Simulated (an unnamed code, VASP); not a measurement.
**Two plane-wave programs on RbAu2**

File INCAR:

```
PREC = Accurate
ENCUT = 600
EDIFF = 1E-6
ISMEAR = 0
SIGMA = 0.1
LREAL = F
LASPH = T
NELM = 100
ALGO = Normal
ISIF = 3
LWAVE = F
LCHARG = F
GGA = PE
IBRION = 2
NSW = 90
EDIFFG = -0.04
```

The input KPOINTS:

```
regular mesh
0
Gamma
  6 6 2
```

POSCAR

```
RbAu2
1.0
    4.0740129600      0.0000000000      0.0000000000
   -2.0370064800      3.5281987200      0.0000000000
    0.0000000000      0.0000000000      8.5739266600
Rb Au
1 2
Direct
    0.0000000000      0.0000000000      0.5000000000
    0.3333333300      0.6666666700      0.8693301700
    0.6666666700      0.3333333300      0.1306698300
```

Input for the unnamed code:

```yaml
crystal:
  lattice:
    - [4.07401296, 0.0, 0.0]
    - [-2.03700648, 3.52819872, 0.0]
    - [0.0, 0.0, 8.57392666]
  atoms:
    - { symbol: Rb, position: [0.0, 0.0, 0.5] }
    - { symbol: Au, position: [0.33333333, 0.66666667, 0.86933017] }
    - { symbol: Au, position: [0.66666667, 0.33333333, 0.13066983] }
basis:
  ecutwfc: 420
kpoints:
  mp_grid: { grid: [6, 6, 2] }
hamiltonian:
  xc: pbe
scf:
  occupations: { method: gaussian, width: 0.1 }
  lower_state_search: "off"
output:
  forces: true
  stress: true
  eigenvalues: true
relax:
  adjacent_minimum: "off"
  f_tol: 0.04
  max_steps: 70
  cell: { stress_tol: 0.4 }
```

Alike in both runs: task relaxation of cell and atoms; functional PBE; k mesh 6 × 6 × 2; occupations gaussian, width 0.1 eV; no spin polarisation.

|  | VASP | unnamed code |
| --- | --- | --- |
| version | VASP 6.6.1 | unnamed code |
| potentials or method | VASP PAW PBE potentials, release 64 (Rb_sv, Au), cutoff 600 eV | scalar-relativistic, plane waves, PAW |
| valence electrons in the cell | 31 | 47 |

```tsv
	VASP	unnamed code	unnamed code less VASP
gap on the k mesh at the Fermi level, each at its own relaxed structure (eV)	none	none	-
relaxed volume (Å³/atom)	32.29	32.47	+0.179
relaxed length of the cell vector where the two differ most in proportion (Å)	4.707	4.716	+0.0093
```

A gap of «none» marks a metal or a gap that the smearing closes. VASP's potentials hold 31 valence electrons a cell and the unnamed code's 47, so a difference there can come from the potentials and not from the codes.

The k mesh is coarse, so the values compare programs but aren't converged. Spin-orbit coupling is off throughout. Noted on VASP's run: the volume moved by over 15 %.

Cost of the runs:

|  | unnamed code | VASP |
| --- | --- | --- |
| wall time | 41 s | not given |
| run on | 1 thread | 1 core |
| processor | Arm Neoverse V1 | Intel Xeon 8259CL |
| launch command | `dft run input.yaml --threads 1 --pin off --max-ram 2048MiB --backend cpu --events-out ev --progress --plain --runs-dir out` | `mpirun -np 1 vasp_std > vasp.out` |

Each time is that of a single run on a host shared with other jobs, which can slow it. The unnamed code's time covers its whole relaxation, of 15 steps. The unnamed code was a development build. These times show the scale of the cost.
